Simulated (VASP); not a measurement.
System: OC, in a box.

```
O C
1.0
    12.00000    0.00000    0.00000
     0.00000   12.50000    0.00000
     0.00000    0.00000   13.00000
O C
1 1
Direct
  0.50000 0.50000 0.54366
  0.50000 0.50000 0.45634
```

Base run:

- Program: VASP 6.6.1
- Functional: RPBE
- Potentials or basis: VASP PAW PBE potentials, release 64 (O_h, C_h)
- Cutoff: 1000 eV
- k mesh: 1 × 1 × 1
- Occupations: gaussian, width 0.01 eV
- Spin: no spin polarisation

Its results: gap between the frontier levels 7.04 eV; largest force 0.545 eV/Å.

Problem. The run is repeated on the same cell with these changes: functional from RPBE to PBE; dispersion from none to D3(BJ). What comes out?

Solution. Gap between the frontier levels 6.98 eV; largest force 0.039 eV/Å.

Several settings changed at once.

Caveats: the PAW data sets were made with another functional, which shifts forces and pressure a little (at least some runs).

Wall time of the runs with 2 atoms in the input: RPBE single point, 5.3 min; PBE+D3(BJ) single point, 5.6 min. They ran on one MPI rank of Intel Xeon Platinum 8488C (Sapphire Rapids). This isn't a like-for-like benchmark. The hosts were shared, so the times are rough.
